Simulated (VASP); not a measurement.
# MoSeS in VASP: a series of runs

Aim: see how the results for MoSeS move with the level of theory and the settings. Levels: PBE, LDA. Tasks: single point.

All numbers are computed with VASP 6.6.1; they aren't measurements. Logs are shortened: lines on timing, memory, paths and dates and some standing lists are left out, and cuts for length are marked.

### Step 1. The cell of the first run

The cell holds a slab with vacuum, 3 atoms: a = 3.217 Å, b = 3.217 Å, c = 26.486 Å, α = 90.00°, β = 90.00°, γ = 120.00°.

### Step 2. Single point, PBE

The input, INCAR:

```
SYSTEM = MoSeS
  PREC = Accurate
  ENCUT = 400
  EDIFF = 1E-6
  ISMEAR = 0
  SIGMA = 0.02
  LREAL = .FALSE.
  LASPH = .TRUE.
  NELM = 120
  ALGO = Normal
  ISIF = 2
  LWAVE = .FALSE.
  LCHARG = .FALSE.
  LDIPOL = .TRUE.
  IDIPOL = 3
  DIPOL = 0.5 0.5 0.501
  GGA = PE
  NBANDS = 20
  GGA_COMPAT = .FALSE.
  NELMDL = -8
```

The input, KPOINTS:

```
Automatic mesh
0
G
  12 12 1
  0 0 0
```

The input, POSCAR:

```
MoSeS
1.0
    3.2171494450      0.0000000000      0.0000000000
   -1.6085747220      2.7861331470      0.0000000000
    0.0000000000      0.0000000000     26.4856588470
Mo Se S
1 1 1
Direct
    0.0000000000      0.0000000000      0.5033147166
    0.3333333333      0.6666666667      0.4387814092
    0.3333333333      0.6666666667      0.5612185908
```

Potentials or basis: VASP PAW PBE potentials, release 64 (Mo_sv, Se, S).

Launch:

```bash
> cat potpaw_PBE.64/Mo_sv/POTCAR potpaw_PBE.64/Se/POTCAR potpaw_PBE.64/S/POTCAR > POTCAR
> mpirun -np 1 vasp_std > vasp.out
```

OUTCAR:

```text
SYSTEM = MoSeS
   PREC = Accurate
   ENCUT = 400
   EDIFF = 1E-6
   ISMEAR = 0
   LREAL = .FALSE.
   LASPH = .TRUE.
   NELM = 120
   ISIF = 2
   GGA = PE
   NELMDL = -8

 ion  position               nearest neighbor table
   1  0.000  0.000  0.503-   3 2.41   3 2.41   3 2.41   2 2.52   2 2.52   2 2.52
   2  0.333  0.667  0.439-   1 2.52   1 2.52   1 2.52
   3  0.333  0.667  0.561-   1 2.41   1 2.41   1 2.41

  LATTYP: Found a hexagonal cell.
 ALAT       =     3.2171494450
 C/A-ratio  =     8.2326479698

  Lattice vectors:

 A1 = (   3.2171494450,   0.0000000000,   0.0000000000)
 A2 = (  -1.6085747220,   2.7861331470,   0.0000000000)
 A3 = (   0.0000000000,   0.0000000000,  26.4856588470)

Analysis of symmetry for initial positions (statically):
=====================================================================
 Subroutine PRICEL returns:
 Original cell was already a primitive cell.

 Routine SETGRP: Setting up the symmetry group for a
 hexagonal supercell.

 Subroutine GETGRP returns: Found  6 space group operations
 (whereof  6 operations were pure point group operations)
 out of a pool of 24 trial point group operations.

The static configuration has the point symmetry C_3v.

Analysis of symmetry for dynamics (positions and initial velocities):
=====================================================================
 Subroutine PRICEL returns:
 Original cell was already a primitive cell.

 Routine SETGRP: Setting up the symmetry group for a
 hexagonal supercell.

 Subroutine GETGRP returns: Found  6 space group operations
 (whereof  6 operations were pure point group operations)
 out of a pool of 24 trial point group operations.

The dynamic configuration has the point symmetry C_3v.

 Subroutine INISYM returns: Found  6 space group operations
 (whereof  6 operations are pure point group operations),
 and found     1 'primitive' translations

----------------------------------------------------------------------------------------

                                     Primitive cell

  volume of cell :     237.4017

  direct lattice vectors                    reciprocal lattice vectors
     3.217149445  0.000000000  0.000000000     0.310834177  0.179460196  0.000000000
    -1.608574722  2.786133147  0.000000000     0.000000000  0.358920392  0.000000000
     0.000000000  0.000000000 26.485658847     0.000000000  0.000000000  0.037756282

  length of vectors
     3.217149445  3.217149445 26.485658847     0.358920391  0.358920392  0.037756282

  position of ions in fractional coordinates (direct lattice)
     0.000000000  0.000000000  0.503314717
     0.333333333  0.666666667  0.438781409
     0.333333333  0.666666667  0.561218591

  ion indices of the primitive-cell ions
   primitive index   ion index
                 1           1
                 2           2
                 3           3

----------------------------------------------------------------------------------------

 KPOINTS: Automatic mesh

Automatic generation of k-mesh.
 Grid dimensions read from file:
 generate k-points for:   12   12    1

 Generating k-lattice:

  Cartesian coordinates                     Fractional coordinates (reciprocal lattice)
     0.025902848  0.014955016  0.000000000     0.083333333  0.000000000  0.000000000
     0.000000000  0.029910033  0.000000000     0.000000000  0.083333333  0.000000000
     0.000000000  0.000000000  0.037756282     0.000000000  0.000000000  1.000000000

  Length of vectors
     0.029910033  0.029910033  0.037756282

  Shift w.r.t. Gamma in fractional coordinates (k-lattice)
     0.000000000  0.000000000  0.000000000

 Subroutine IBZKPT returns following result:
 ===========================================

 Found     19 irreducible k-points:

 Following reciprocal coordinates:
            Coordinates               Weight
  0.000000  0.000000  0.000000      1.000000
  0.083333  0.000000  0.000000      6.000000
  0.166667 -0.000000  0.000000      6.000000
  0.250000 -0.000000  0.000000      6.000000
  0.333333  0.000000  0.000000      6.000000
  0.416667  0.000000  0.000000      6.000000
[... 11 lines left out ...]
  0.333333  0.250000  0.000000     12.000000
  0.333333  0.333333  0.000000      2.000000
   k-points           NKPTS =     19   k-points in BZ     NKDIM =     19   number of bands    NBANDS=     20
   number of dos      NEDOS =    301   number of ions     NIONS =      3
   total plane-waves  NPLWV = 103680
   dimension x,y,z NGX =    24 NGY =   24 NGZ =  180
   dimension x,y,z NGXF=    48 NGYF=   48 NGZF=  360
   ions per type =               1   1   1
   NGX,Y,Z   is equivalent  to a cutoff of  12.40, 12.40, 11.30 a.u.
   NGXF,Y,Z  is equivalent  to a cutoff of  24.80, 24.80, 22.60 a.u.
 SYSTEM =  MoSeS
   PREC   = accura    normal or accurate (medium, high low for compatibility)
   ISTART =      0    job   : 0-new  1-cont  2-samecut
   ICHARG =      2    charge: 1-file 2-atom 10-const
   ISPIN  =      1    spin polarized calculation?
   LNONCOLLINEAR =      F non collinear calculations
   LSORBIT =      F    spin-orbit coupling
   LASPH  =      T    aspherical Exc in radial PAW
   ENCUT  =  400.0 eV  29.40 Ry    5.42 a.u.   5.25  5.25 43.19*2*pi/ulx,y,z
   NELM   =    120;   NELMIN=  2; NELMDL= -8     # of ELM steps
   EDIFF  = 0.1E-05   stopping-criterion for ELM
   LREAL  =      F    real-space projection
   EDIFFG = 0.1E-04   stopping-criterion for IOM
   NSW    =      0    number of steps for IOM
   IBRION =     -1    ionic relax: 0-MD 1-quasi-New 2-CG
   NFREE  =      0    steps in history (QN), initial steepest desc. (CG)
   ISIF   =      2    stress and relaxation
   ISYM   =      2    0-nonsym 1-usesym 2-fastsym
   POTIM  = 0.5000    time-step for ionic-motion
   TEBEG  =    0.0;   TEEND  =   0.0 temperature during run
   PSTRESS=    0.0 pullay stress
   NELECT =      26.0000    total number of electrons
   NUPDOWN=      -1.0000    fix difference up-down
   EMIN   =  10.00;   EMAX   =-10.00  energy-range for DOS
   EFERMI =   0.00;   METHOD = LEGACY
   ISMEAR =     0;   SIGMA  =   0.02  broadening in eV -4-tet -1-fermi 0-gaus
   EFERMI_NEDOS =   21; number of points for ismear=-14 and -15
   IALGO  =     38    algorithm
   IMIX   =      4    mixing-type and parameters
     AMIX     =   0.40;   BMIX     =  1.00
     AMIX_MAG =   1.60;   BMIX_MAG =  1.00
  volume/ion in A,a.u.               =      79.13       534.02
  Fermi-wavevector in a.u.,A,eV,Ry     =   0.783258  1.480142  8.347073  0.613493
  Thomas-Fermi vector in A             =   1.887149
   LORBIT       =      0    0 simple, 1 ext, 2 COOP (PROOUT), +10 PAW based schemes
   GGA     = PE    functional components
   LHFCALC =     F    Hartree Fock is set to
   AEXX    =    0.0000 exact exchange contribution
   IVDW    =     0    specifies the selected vdW correction
   LEPSILON=     F    determine dielectric tensor
   LRPA    =     F    only Hartree local field effects (RPA)
 non-spin polarized calculation
 Gauss-broadening in eV      SIGMA  =   0.02
  energy-cutoff  :      400.00
  volume of cell :      237.40
 maximum number of plane-waves:      4348
 NGX is ok and might be reduce to    24
   NGX = 11   NGY = 11   NGZ = 87

 dipolmoment           0.000000      0.000000     -0.000019 electrons x Angstroem

 number of electron      25.9999998 magnetization

 dipolmoment           0.000000      0.000000      0.036412 electrons x Angstroem

 Free energy of the ion-electron system (eV)
  ---------------------------------------------------
  ext. energy  EPLUGINS =         0.00000000
  ---------------------------------------------------
  free energy    TOTEN  =       -20.87942020 eV

  energy without entropy =      -20.87942020  energy(sigma->0) =      -20.87942020

 E-fermi :  -2.6144     XC(G=0):  -2.9892

 val. band max:       -2.7217349407   @ k =   0.3333   0.3333   0.0000
 cond. band min:      -1.0484450505   @ k =   0.3333   0.3333   0.0000
 fundamental gap:      1.6732898902
 Fermi energy:        -2.6143647844

 k-point     1 :       0.0000    0.0000    0.0000
  band No.  band energies     occupation
      1     -63.5141      2.00000
      2     -37.6834      2.00000
      3     -37.4642      2.00000
      4     -37.4642      2.00000
      5     -17.0160      2.00000
      6     -15.7080      2.00000
[... 12 lines left out ...]
     19       2.7885      0.00000
     20       2.8437      0.00000

 k-point     2 :       0.0833    0.0000    0.0000
  band No.  band energies     occupation
      1     -63.5119      2.00000
      2     -37.6788      2.00000
      3     -37.4871      2.00000
      4     -37.4694      2.00000
      5     -16.9146      2.00000
      6     -15.6574      2.00000
[... 12 lines left out ...]
     19       2.9517      0.00000
     20       2.9885      0.00000

 k-point     3 :       0.1667   -0.0000    0.0000
  band No.  band energies     occupation
      1     -63.5059      2.00000
      2     -37.6663      2.00000
      3     -37.5491      2.00000
      4     -37.4837      2.00000
      5     -16.6243      2.00000
      6     -15.5136      2.00000
[... 12 lines left out ...]
     19       3.3612      0.00000
     20       3.3858      0.00000

 k-point     4 :       0.2500   -0.0000    0.0000
  band No.  band energies     occupation
      1     -63.4978      2.00000
      2     -37.6493      2.00000
      3     -37.6324      2.00000
      4     -37.5031      2.00000
      5     -16.1892      2.00000
      6     -15.3016      2.00000
[... 12 lines left out ...]
     19       3.9632      0.00000
     20       4.0232      0.00000

 k-point     5 :       0.3333    0.0000    0.0000
  band No.  band energies     occupation
      1     -63.4896      2.00000
      2     -37.7150      2.00000
      3     -37.6320      2.00000
      4     -37.5224      2.00000
      5     -15.6929      2.00000
      6     -15.0665      2.00000
[... 12 lines left out ...]
     19       4.6136      0.00000
     20       4.8694      0.00000

 k-point     6 :       0.4167    0.0000    0.0000
  band No.  band energies     occupation
      1     -63.4837      2.00000
      2     -37.7747      2.00000
      3     -37.6195      2.00000
      4     -37.5365      2.00000
      5     -15.2738      2.00000
      6     -14.8726      2.00000
[... 12 lines left out ...]
     19       4.7150      0.00000
     20       4.9359      0.00000

 k-point     7 :       0.5000   -0.0000    0.0000
  band No.  band energies     occupation
      1     -63.4815      2.00000
      2     -37.7964      2.00000
      3     -37.6149      2.00000
      4     -37.5416      2.00000
      5     -15.1059      2.00000
      6     -14.7935      2.00000
[... 12 lines left out ...]
     19       4.9919      0.00000
     20       5.1597      0.00000
[... 162 lines left out ...]
 k-point    15 :       0.3333    0.1667    0.0000
  band No.  band energies     occupation
      1     -63.4815      2.00000
      2     -37.7549      2.00000
      3     -37.6149      2.00000
      4     -37.5844      2.00000
      5     -15.1297      2.00000
      6     -14.7871      2.00000
[... 12 lines left out ...]
     19       5.3032      0.00000
     20       5.8609      0.00000

 k-point    16 :       0.4167    0.1667    0.0000
  band No.  band energies     occupation
      1     -63.4796      2.00000
      2     -37.7693      2.00000
      3     -37.6110      2.00000
      4     -37.5934      2.00000
      5     -14.9834      2.00000
      6     -14.7130      2.00000
[... 12 lines left out ...]
     19       5.8549      0.00000
     20       6.3575      0.00000

 k-point    17 :       0.2500    0.2500    0.0000
  band No.  band energies     occupation
      1     -63.4815      2.00000
      2     -37.7352      2.00000
      3     -37.6149      2.00000
      4     -37.6044      2.00000
      5     -15.1376      2.00000
      6     -14.7848      2.00000
[... 12 lines left out ...]
     19       5.2751      0.00000
     20       5.6743      0.00000

 k-point    18 :       0.3333    0.2500    0.0000
  band No.  band energies     occupation
      1     -63.4785      2.00000
      2     -37.7393      2.00000
      3     -37.6375      2.00000
      4     -37.6086      2.00000
      5     -14.9123      2.00000
      6     -14.6646      2.00000
[... 12 lines left out ...]
     19       5.1946      0.00000
     20       6.2663      0.00000

 k-point    19 :       0.3333    0.3333    0.0000
  band No.  band energies     occupation
      1     -63.4774      2.00000
      2     -37.7143      2.00000
      3     -37.6764      2.00000
      4     -37.6062      2.00000
      5     -14.8323      2.00000
      6     -14.6156      2.00000
[... 12 lines left out ...]
     19       4.4465      0.00000
     20       6.6806      0.00000

------------------------ aborting loop because EDIFF is reached ----------------------------------------

 vacuum level on the upper side and lower side of the slab       (xc-potential included)         0.353        -0.366

  FORCE on cell =-STRESS in cart. coord.  units (eV):
  Direction    XX          YY          ZZ          XY          YZ          ZX
  --------------------------------------------------------------------------------------
  -------------------------------------------------------------------------------------
  Total        0.9605440      0.9605440      0.2963826      0.0000000      0.0000000     -0.0000000
  in kB        6.4825215      6.4825215      2.0002278      0.0000000      0.0000000     -0.0000000
  external PRESSURE =       4.9884236 kB  Pullay stress =       0.0000000 kB

 VOLUME and BASIS-vectors are now :
 -----------------------------------------------------------------------------
  energy-cutoff  :      400.00
  volume of cell :      237.40
      direct lattice vectors                 reciprocal lattice vectors
     3.217149445  0.000000000  0.000000000     0.310834177  0.179460196  0.000000000
    -1.608574722  2.786133147  0.000000000     0.000000000  0.358920392  0.000000000
     0.000000000  0.000000000 26.485658847     0.000000000  0.000000000  0.037756282

 POSITION                                       TOTAL-FORCE (eV/Angst)
 -----------------------------------------------------------------------------------
      0.00000      0.00000     13.33062         0.000000     -0.000000      0.053643
      0.00000      1.85742     11.62141         0.000000      0.000000     -0.154651
      0.00000      1.85742     14.86424        -0.000000     -0.000000      0.101009
 -----------------------------------------------------------------------------------
    total drift:                                0.000000     -0.000000      0.001121

  FREE ENERGIE OF THE ION-ELECTRON SYSTEM (eV)
  ---------------------------------------------------
  free  energy   TOTEN  =       -20.8794202029 eV

  energy  without entropy=      -20.8794202029  energy(sigma->0) =      -20.87942020

 vacuum level on the upper side and lower side of the slab         3.244         2.508
```

Wall time 77 s (1 thread of Intel Xeon Platinum 8488C (Sapphire Rapids), shared host); peak memory 0.31 GiB.

What came out:

```
Free energy            : -20.8794 eV
Largest force          : 0.155 eV/Å
Band gap on the k mesh : 1.67 eV
```

Forces on the atoms (eV/Å):
```
Mo   0.000  0.000  0.054
Se   0.000  0.000 -0.155
S    0.000  0.000  0.101
```

### Step 3. Single point, PBE

This run uses another cell than the first one.

The input, INCAR:

```
SYSTEM = MoSeS
PREC = Accurate ; ENCUT = 400
EDIFF = 1E-6 ; ISMEAR = 0
SIGMA = 0.05 ; LREAL = .FALSE.
LASPH = .TRUE. ; NELM = 120
ALGO = Normal ; ISIF = 2
LWAVE = .FALSE. ; LCHARG = .FALSE.
LDIPOL = .TRUE. ; IDIPOL = 3
DIPOL = 0.5 0.5 0.501 ; GGA = PE
NBANDS = 20 ; GGA_COMPAT = .FALSE.
NELMDL = -8
```

KPOINTS is that of step 2.

The input, POSCAR:

```
MoSeS
1.0
    3.2525112000      0.0000000000      0.0000000000
   -1.6262556000      2.8167573300      0.0000000000
    0.0000000000      0.0000000000     26.4130629910
Mo Se S
1 1 1
Direct
    0.0000000000      0.0000000000      0.5032467441
    0.3333333300      0.6666666700      0.4393002717
    0.3333333300      0.6666666700      0.5606997283
```

Potentials or basis: VASP PAW PBE potentials, release 64 (Mo_sv, Se, S).

Launch:

```bash
> cat potpaw_PBE.64/Mo_sv/POTCAR potpaw_PBE.64/Se/POTCAR potpaw_PBE.64/S/POTCAR > POTCAR
> mpirun -np 1 vasp_std > vasp.out
```

Wall time 84 s (1 thread of Intel Xeon Platinum 8488C (Sapphire Rapids), shared host); peak memory 0.31 GiB.

Results (log left out):

| Item | Value |
| --- | --- |
| Free energy | -20.8874 eV |
| Largest force | 0.274 eV/Å |
| Band gap on the k mesh | 1.49 eV (least direct gap 1.55 eV) |

Forces in eV/Å, atoms in the order of the input:
```
Mo   0.000  0.000  0.091
Se   0.000  0.000 -0.274
S    0.000  0.000  0.183
```

Levels at points of the mesh, in eV from the valence-band top:
```tsv
k point	band 10	band 11	band 12	band 13	band 14	band 15	band 16	band 17
(0.00, 0.00, 0.00)	-1.88	-1.29	-1.29	0.00	2.77	2.77	3.13	3.13
(0.50, 0.00, 0.00)	-3.04	-1.87	-0.84	-0.65	2.02	2.46	3.68	4.18
```

(Part 1 of 2 ends here.)
